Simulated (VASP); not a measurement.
# Na7N3 (P4/mmm) in VASP: single point with PBE

Aim: the single point of Na7N3 with PBE.

Everything below comes from runs of VASP 6.6.1. Logs are shortened: lines on timing, memory, paths and dates and some standing lists are left out, and cuts for length are marked.

### Step 1. The cell of the first run

It takes space group P4/mmm (No. 123, tetragonal). Conventional cell: a = 9.695 Å, b = 9.695 Å, c = 4.529 Å, α = 90.00°, β = 90.00°, γ = 90.00°. Na (site symmetry 4/mmm) has 2 N at 2.26 Å within 3.0 Å. Na (site symmetry m2m) has 2 N at 2.42 Å and 6 Na at 3.32 to 3.43 Å within 3.5 Å. Within 3.0 Å of Na (site symmetry mmm) lie 2 N at 2.26 Å. N (site symmetry 4/mmm) has 6 Na at 2.26 to 2.42 Å within 3.0 Å. N (site symmetry mmm) has 4 Na at 2.26 to 2.42 Å within 3.0 Å.

The cell was generated, and may not be a known phase.

### Step 2. Single point, PBE

INCAR

```
SYSTEM = Na7N3
PREC = Accurate
ENCUT = 600
EDIFF = 1E-6
ISMEAR = 0
SIGMA = 0.1
LREAL = .FALSE.
LASPH = .TRUE.
NELM = 120
ALGO = Normal
ISIF = 2
LWAVE = .FALSE.
LCHARG = .TRUE.
GGA = PE
LELF = .TRUE.
LVHAR = .TRUE.
NBANDS = 43
GGA_COMPAT = .FALSE.
```

KPOINTS

```
Automatic mesh
0
G
  2 2 4
  0 0 0
```

POSCAR

```
Na7N3
1.0
    9.6954690000      0.0000000000      0.0000000000
    0.0000000000      9.6954690000      0.0000000000
    0.0000000000      0.0000000000      4.5293313300
Na N
7 3
Direct
    0.0000000000      0.0000000000      0.5000000000
    0.0000000000      0.7500000000      0.0000000000
    0.0000000000      0.2500000000      0.0000000000
    0.7500000000      0.0000000000      0.0000000000
    0.2500000000      0.0000000000      0.0000000000
    0.0000000000      0.5000000000      0.5000000000
    0.5000000000      0.0000000000      0.5000000000
    0.0000000000      0.0000000000      0.0000000000
    0.0000000000      0.5000000000      0.0000000000
    0.5000000000      0.0000000000      0.0000000000
```

Potentials or basis: VASP PAW PBE potentials, release 64 (Na_pv, N).

Command:

```console
cat potpaw_PBE.64/Na_pv/POTCAR potpaw_PBE.64/N/POTCAR > POTCAR
mpirun -np 1 vasp_std > vasp.out
```

OUTCAR:

```text
SYSTEM = Na7N3
   PREC = Accurate
   ENCUT = 600
   EDIFF = 1E-6
   ISMEAR = 0
   LREAL = .FALSE.
   LASPH = .TRUE.
   NELM = 120
   ISIF = 2
   GGA = PE

 ion  position               nearest neighbor table
   1  0.000  0.000  0.500-   8 2.26   8 2.26
   2  0.000  0.750  0.000-
   3  0.000  0.250  0.000-
   4  0.750  0.000  0.000-
   5  0.250  0.000  0.000-
   6  0.000  0.500  0.500-   9 2.26   9 2.26
   7  0.500  0.000  0.500-  10 2.26  10 2.26
   8  0.000  0.000  0.000-   1 2.26   1 2.26
   9  0.000  0.500  0.000-   6 2.26   6 2.26
  10  0.500  0.000  0.000-   7 2.26   7 2.26

  LATTYP: Found a simple tetragonal cell.
 ALAT       =     9.6954690000
 C/A-ratio  =     0.4671595907

  Lattice vectors:

 A1 = (   9.6954690000,   0.0000000000,   0.0000000000)
 A2 = (   0.0000000000,   9.6954690000,   0.0000000000)
 A3 = (   0.0000000000,   0.0000000000,   4.5293313300)

Analysis of symmetry for initial positions (statically):
=====================================================================
 Subroutine PRICEL returns:
 Original cell was already a primitive cell.

 Routine SETGRP: Setting up the symmetry group for a
 simple tetragonal supercell.

 Subroutine GETGRP returns: Found 16 space group operations
 (whereof 16 operations were pure point group operations)
 out of a pool of 16 trial point group operations.

The static configuration has the point symmetry D_4h.

Analysis of symmetry for dynamics (positions and initial velocities):
=====================================================================
 Subroutine PRICEL returns:
 Original cell was already a primitive cell.

 Routine SETGRP: Setting up the symmetry group for a
 simple tetragonal supercell.

 Subroutine GETGRP returns: Found 16 space group operations
 (whereof 16 operations were pure point group operations)
 out of a pool of 16 trial point group operations.

The dynamic configuration has the point symmetry D_4h.

 Subroutine INISYM returns: Found 16 space group operations
 (whereof 16 operations are pure point group operations),
 and found     1 'primitive' translations
[... 95 lines left out ...]
   EDIFF  = 0.1E-05   stopping-criterion for ELM
   LREAL  =      F    real-space projection
   EDIFFG = 0.1E-04   stopping-criterion for IOM
   NSW    =      0    number of steps for IOM
   IBRION =     -1    ionic relax: 0-MD 1-quasi-New 2-CG
   NFREE  =      0    steps in history (QN), initial steepest desc. (CG)
   ISIF   =      2    stress and relaxation
   ISYM   =      2    0-nonsym 1-usesym 2-fastsym
   POTIM  = 0.5000    time-step for ionic-motion
   TEBEG  =    0.0;   TEEND  =   0.0 temperature during run
   PSTRESS=    0.0 pullay stress
   NELECT =      64.0000    total number of electrons
   NUPDOWN=      -1.0000    fix difference up-down
   EMIN   =  10.00;   EMAX   =-10.00  energy-range for DOS
   EFERMI =   0.00;   METHOD = LEGACY
   ISMEAR =     0;   SIGMA  =   0.10  broadening in eV -4-tet -1-fermi 0-gaus
   EFERMI_NEDOS =   21; number of points for ismear=-14 and -15
   IALGO  =     38    algorithm
   IMIX   =      4    mixing-type and parameters
     AMIX     =   0.40;   BMIX     =  1.00
     AMIX_MAG =   1.60;   BMIX_MAG =  1.00
  volume/ion in A,a.u.               =      42.58       287.32
  Fermi-wavevector in a.u.,A,eV,Ry     =   0.870451  1.644914 10.308925  0.757685
  Thomas-Fermi vector in A             =   1.989418
   LORBIT       =      0    0 simple, 1 ext, 2 COOP (PROOUT), +10 PAW based schemes
   GGA     = PE    functional components
   LHFCALC =     F    Hartree Fock is set to
   AEXX    =    0.0000 exact exchange contribution
   IVDW    =     0    specifies the selected vdW correction
   LEPSILON=     F    determine dielectric tensor
   LRPA    =     F    only Hartree local field effects (RPA)
 non-spin polarized calculation
 Gauss-broadening in eV      SIGMA  =   0.10
  energy-cutoff  :      600.00
  volume of cell :      425.77
 maximum number of plane-waves:     14266
 NGX is ok and might be reduce to    80

 number of electron      64.0000054 magnetization

 Free energy of the ion-electron system (eV)
  ---------------------------------------------------
  ext. energy  EPLUGINS =         0.00000000
  ---------------------------------------------------
  free energy    TOTEN  =       -27.50189352 eV

  energy without entropy =      -27.37498203  energy(sigma->0) =      -27.43843778

 E-fermi :  -1.6629     XC(G=0):  -4.7936

 val. band max:       -1.6692107338   @ k =   0.5000   0.5000   0.5000
 cond. band min:      -1.6621575513   @ k =   0.5000   0.5000   0.2500
 fundamental gap:      0.0070531825
 Fermi energy:        -1.6628859707

 k-point     1 :       0.0000    0.0000    0.0000
  band No.  band energies     occupation
      1     -25.1372      2.00000
      2     -25.1330      2.00000
      3     -25.1330      2.00000
      4     -25.1312      2.00000
      5     -25.1259      2.00000
      6     -25.1144      2.00000
[... 403 lines left out ...]
     42       2.6432      0.00000
     43       3.9932      0.00000

------------------------ aborting loop because EDIFF is reached ----------------------------------------

  FORCE on cell =-STRESS in cart. coord.  units (eV):
  Direction    XX          YY          ZZ          XY          YZ          ZX
  --------------------------------------------------------------------------------------
  -------------------------------------------------------------------------------------
  Total       -1.9074840     -1.9074840      2.8087108      0.0000000      0.0000000      0.0000000
  in kB       -7.1779387     -7.1779387     10.5692914      0.0000000      0.0000000      0.0000000
  external PRESSURE =      -1.2621953 kB  Pullay stress =       0.0000000 kB

 VOLUME and BASIS-vectors are now :
 -----------------------------------------------------------------------------
  energy-cutoff  :      600.00
  volume of cell :      425.77
      direct lattice vectors                 reciprocal lattice vectors
     9.695469000  0.000000000  0.000000000     0.103140962  0.000000000  0.000000000
     0.000000000  9.695469000  0.000000000     0.000000000  0.103140962  0.000000000
     0.000000000  0.000000000  4.529331330     0.000000000  0.000000000  0.220783142

 POSITION                                       TOTAL-FORCE (eV/Angst)
 -----------------------------------------------------------------------------------
      0.00000      0.00000      2.26467        -0.000000      0.000000      0.000000
      0.00000      7.27160      0.00000        -0.000000     -0.171083      0.000000
      0.00000      2.42387      0.00000        -0.000000      0.171083     -0.000000
      7.27160      0.00000      0.00000        -0.171083      0.000000      0.000000
      2.42387      0.00000      0.00000         0.171083      0.000000     -0.000000
      0.00000      4.84773      2.26467        -0.000000      0.000000      0.000000
      4.84773      0.00000      2.26467        -0.000000      0.000000      0.000000
      0.00000      0.00000      0.00000        -0.000000      0.000000      0.000000
      0.00000      4.84773      0.00000        -0.000000      0.000000      0.000000
      4.84773      0.00000      0.00000        -0.000000      0.000000      0.000000
 -----------------------------------------------------------------------------------
    total drift:                               -0.000000      0.000000     -0.000000

  FREE ENERGIE OF THE ION-ELECTRON SYSTEM (eV)
  ---------------------------------------------------
  free  energy   TOTEN  =       -27.5018935248 eV

  energy  without entropy=      -27.3749820295  energy(sigma->0) =      -27.43843778
```

OSZICAR:

```text
N       E                     dE             d eps       ncg     rms          rms(c)
DAV:   1     0.561650485129E+03    0.56165E+03   -0.32965E+04   902   0.147E+03
DAV:   2     0.450339685907E+02   -0.51662E+03   -0.49576E+03   822   0.375E+02
DAV:   3    -0.375696970511E+02   -0.82604E+02   -0.79762E+02   998   0.142E+02
[... 20 lines left out ...]
DAV:  24    -0.275019154559E+02   -0.34440E-04   -0.77456E-05   786   0.290E-02    0.585E-02
DAV:  25    -0.275018973567E+02    0.18099E-04   -0.21900E-05   708   0.175E-02    0.241E-02
DAV:  26    -0.275018987927E+02   -0.14360E-05   -0.20435E-06   590   0.661E-03    0.282E-02
DAV:  27    -0.275018941899E+02    0.46028E-05   -0.35490E-06   656   0.107E-02    0.944E-03
DAV:  28    -0.275018935248E+02    0.66506E-06   -0.10083E-06   564   0.462E-03
   1 F= -.27501894E+02 E0= -.27438438E+02  d E =-.126911E+00
```

It took 7.5 min on 1 thread of Intel Xeon (Emerald Rapids), shared host; peak memory 0.58 GiB.

What came out:

```
Free energy            : -27.5019 eV
Pressure               : -0.1 GPa
Largest force          : 0.171 eV/Å
Band gap on the k mesh : zero (bands 32 and 33 overlap by 0.08 eV)
```

Forces on the atoms (eV/Å):
```
Na   0.000  0.000  0.000
Na   0.000 -0.171  0.000
Na   0.000  0.171  0.000
Na  -0.171  0.000  0.000
Na   0.171  0.000  0.000
Na   0.000  0.000  0.000
Na   0.000  0.000  0.000
N    0.000  0.000  0.000
N    0.000  0.000  0.000
N    0.000  0.000  0.000
```

Levels at points of the mesh, in eV from the Fermi level:
```tsv
k point	band 27	band 28	band 29	band 30	band 31	band 32	band 33	band 34	band 35	band 36
(0.00, 0.00, 0.00)	-0.17	-0.17	-0.11	-0.11	-0.08	0.01	0.02	0.12	2.25	2.54
(0.50, 0.00, 0.00)	-0.72	-0.16	-0.13	-0.11	-0.07	0.01	0.01	0.60	1.60	2.54
(0.50, 0.50, 0.00)	-0.84	-0.50	-0.21	-0.07	-0.06	0.01	0.01	1.13	1.62	1.62
(0.00, 0.00, 0.50)	-0.75	-0.74	-0.74	-0.09	-0.09	0.03	0.03	2.29	2.29	2.44
(0.50, 0.00, 0.50)	-0.78	-0.74	-0.54	-0.35	-0.09	0.03	0.03	2.32	2.36	2.46
(0.50, 0.50, 0.50)	-0.85	-0.53	-0.53	-0.40	-0.30	-0.01	0.06	2.28	2.51	2.51
```
